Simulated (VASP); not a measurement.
Input of a VASP 6.6.1 run:

File INCAR:

```
PREC = Accurate
ENCUT = 500
EDIFF = 1E-7
ISMEAR = 0
SIGMA = 0.15
LREAL = False
LASPH = True
NELM = 120
ALGO = Normal
ISIF = 3
LWAVE = False
LCHARG = False
GGA = PE
IBRION = 2
NSW = 36
EDIFFG = -0.08
GGA_COMPAT = False
NELMIN = 4
```

Contents of KPOINTS:

```
Automatic mesh
0
Gamma
  3 3 3
```

Contents of POSCAR:

```
SnGeSe3
1.0
    6.0266540800      0.0000000000      0.0000000000
   -3.0133270400      5.2192355400      0.0000000000
    0.0000000000      0.0000000000      4.7275709100
Sn Ge Se
1 1 3
Direct
    0.0000000000      0.0000000000      0.0000000000
    0.0000000000      0.0000000000      0.5000000000
    0.5000000000      0.0000000000      0.0000000000
    0.0000000000      0.5000000000      0.0000000000
    0.5000000000      0.5000000000      0.0000000000
```

Potentials or basis: VASP PAW PBE potentials, release 64 (Sn_d, Ge_d, Se).

Command:

```sh
$ cat potpaw_PBE.64/Sn_d/POTCAR potpaw_PBE.64/Ge_d/POTCAR potpaw_PBE.64/Se/POTCAR > POTCAR
$ mpirun -np 1 vasp_std > vasp.out
```

**Question.** Estimate the space group after relaxing (to 0.1 Å).

**Answer.** P6/mmm (No. 191).

**Question.** Predict the relaxed cell.

**Answer.** a = 5.909 Å, b = 5.909 Å, c = 5.259 Å, α = 90.00°, β = 90.00°, γ = 120.00°.

**Question.** Predict the band gap on the k mesh.

**Answer.** Zero (bands 23 and 24 overlap by 0.92 eV).

**Question.** Estimate the relaxed volume.

**Answer.** 31.81 Å³/atom.

Step by step:
| step | energy change (eV) | largest force (eV/Å) | pressure (GPa) | volume (Å³) |
| --- | --- | --- | --- | --- |
| 1 | 0.0000 | 0.0000 | 2.40 | 148.70 |
| 2 | -0.6364 | 0.0000 | 0.62 | 157.39 |
| 3 | -0.6440 | 0.0000 | 0.57 | 156.38 |
| 4 | -0.6440 | 0.0000 | 0.57 | 156.52 |
| 5 | -0.6476 | 0.0000 | -0.10 | 159.04 |

Caveat: the k points lie up to 0.41 Å⁻¹ apart in the final cell, too coarse for converged energies and pressures of a metal; spin-orbit coupling is left out, which moves the levels of the heavy elements.

Time and hardware: the PBE cell relaxation behind this (5 atoms in its input) took 1.7 min (wall time) on one MPI rank of Intel Xeon 8481C. The host was shared, so the time is rough.
